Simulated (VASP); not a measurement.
Set up this calculation in VASP 6.6.1, as the native input.

```yaml
Task: single point
Functional: PBE
Potentials_or_basis: VASP PAW PBE potentials, release 64 (Ga_d, Cr_pv)
Cutoff: 520 eV
k_mesh: 12 × 12 × 12
Occupations: gaussian, width 0.1 eV
Spin: collinear spin, ferromagnetic start
Starting_moments: "[0.0, 0.0, 0.0, 3.0] μB"
Dipole_correction: no
Further_INCAR_settings: ALGO = Fast; EDIFF = 1e-06; NBANDS = 38
```

The structure of CrGa3 lies in POSCAR:

```
CrGa3
1.0
    0.0000000000      3.2570989417      3.2570989417
    3.2570989417      0.0000000000      3.2570989417
    3.2570989417      3.2570989417      0.0000000000
Ga Cr
3 1
Direct
    0.2500000000      0.2500000000      0.2500000000
    0.7500000000      0.7500000000      0.7500000000
    0.5000000000      0.5000000000      0.5000000000
    0.0000000000      0.0000000000      0.0000000000
```

One way to write it, as run:

INCAR

```
PREC = Accurate ; ENCUT = 520
EDIFF = 1E-6 ; ISMEAR = 0
SIGMA = 0.1 ; LREAL = False
LASPH = True ; NELM = 150
ALGO = Fast ; ISIF = 2
LWAVE = False ; LCHARG = False
ISPIN = 2 ; MAGMOM = 0 0 0 3
LORBIT = 11 ; LMAXMIX = 4
GGA = PE ; NBANDS = 38
```

KPOINTS

```
Automatic mesh
0
Gamma
  12 12 12
```

Potentials or basis: VASP PAW PBE potentials, release 64 (Ga_d, Cr_pv).

Command:

```sh
$ cat potpaw_PBE.64/Ga_d/POTCAR potpaw_PBE.64/Cr_pv/POTCAR > POTCAR
$ mpirun -np 1 vasp_std > vasp.out
```

Results of the run:

The pressure is 0.1 GPa and the net moment is 4.07 μB per cell. The site moments are Ga -0.00, +0.03 (each value once); Cr +3.61 μB and the valence electrons inside the program's atomic spheres are Ga 11.59, 11.56 (each value once); Cr 10.55.

It took 9.1 min on 1 thread of Intel Xeon 8481C, on a shared host, peak memory 0.43 GiB.
